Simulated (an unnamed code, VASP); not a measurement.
## One calculation of HgTe, two programs

```xyz
6
Lattice="4.6554 0.0000 0.0000 -2.3277 4.0317 0.0000 0.0000 0.0000 10.4232" Properties=species:S:1:pos:R:3 pbc="T T T"
Hg    0.7359    1.2746    0.0000
Hg   -1.5918    2.7571    6.9488
Hg    3.1837    0.0000    3.4744
Te    1.1303    1.9577    5.2116
Te   -1.1974    2.0740    1.7372
Te    2.3949    0.0000    8.6860
```

Alike in both runs: task single point; functional PBE; k mesh 3 × 3 × 1; occupations gaussian, width 0.02 eV; no spin polarisation.

|  | VASP | unnamed code |
| --- | --- | --- |
| version | VASP 6.6.1 | unnamed code |
| potentials or method | VASP PAW PBE potentials, release 64 (Hg, Te), cutoff 520 eV | scalar-relativistic, plane waves, PAW |
| valence electrons in the cell | 54 | 108 |

```csv
,VASP,unnamed code,unnamed code less VASP
gap on the k mesh at the Fermi level (eV),0.79,0.80,+0.013
least direct gap on the mesh (eV),0.79,0.80,+0.013
pressure (GPa),1.7,1.6,-0.13
"traceless stress, the component that is largest in VASP (GPa)",-0.52,-0.53,-0.015
rms of the force components (eV/Å),0.063,0.050,-0.0138
```

Atom by atom the forces differ by 0.014 eV/Å (rms over components). VASP's potentials hold 54 valence electrons a cell and the unnamed code's 108, so a difference there can come from the potentials and not from the codes.

The k mesh is coarse, so the values compare programs but aren't converged. Neither program's run includes spin-orbit coupling.

Cost of the runs:

|  | VASP | unnamed code |
| --- | --- | --- |
| wall time | not given | 4.1 s |
| run on | 1 core | 1 thread |
| processor | Intel Xeon 8259CL | Intel Xeon at 2.7 GHz |
| launch command | `mpirun -np 1 vasp_std > vasp.out` | `dft run input.yaml --threads 1 --pin off --max-ram 2560MiB --backend cpu --events-out ev --progress --plain --runs-dir out` |

Each run was timed once on a shared host, so it is rough. A run may also have computed things that aren't shown. The unnamed code was a development build.
